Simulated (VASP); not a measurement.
Here is a VASP 6.6.1 calculation.

Contents of INCAR:

```
SYSTEM = Bi
ALGO     = Normal         ! electronic algorithm
DIPOL    = 0.5 0.5 0.500
EDIFF    = 1E-6           ! SCF threshold, eV
ENCUT    = 520            ! plane-wave cutoff, eV
GGA      = PE             ! functional
IDIPOL   = 3            
ISIF     = 2              ! what is computed and relaxed
ISMEAR   = 0              ! smearing method
LASPH    = .TRUE.         ! aspherical terms in the spheres
LCHARG   = .TRUE.         ! write CHGCAR
LDIPOL   = .TRUE.       
LELF     = .TRUE.         ! ELF
LREAL    = .FALSE.        ! projectors in reciprocal space
LVACPOTAV= .TRUE.       
LVHAR    = .TRUE.       
LWAVE    = .FALSE.        ! write WAVECAR
NBANDS   = 22             ! bands
NELM     = 60             ! most SCF steps
PREC     = Accurate       ! precision mode
SIGMA    = 0.02           ! smearing width, eV
```

The input KPOINTS:

```
k-points
0
G
  9 9 1
  0 0 0
```

File POSCAR:

```
Bi
1.0
    4.2090000000      0.0000000000      0.0000000000
   -2.1045000000      3.6451009245      0.0000000000
    0.0000000000      0.0000000000     28.0000000000
Bi
2
Direct
    0.3333333333      0.6666666667      0.5330178571
    0.6666666667      0.3333333333      0.4669821429
```

Potentials or basis: VASP PAW PBE potentials, release 64 (Bi_d).

The run is started by

```sh
$ cat potpaw_PBE.64/Bi_d/POTCAR > POTCAR
$ mpirun -np 1 vasp_std > vasp.out
```

Problem. Estimate the largest force.

Solution. 0.520 eV/Å.

Problem. What does it give for the ionisation potential of the upper face?

Solution. 3.62 eV.

Forces in eV/Å, atoms in the order of the input:
```
Bi   0.000  0.000 -0.520
Bi   0.000  0.000  0.520
```

The PBE single point behind this (2 atoms in its input) took 3.1 min on one MPI rank of AMD EPYC 7R13 (Zen 3). The host was shared with other jobs, which can slow a run.
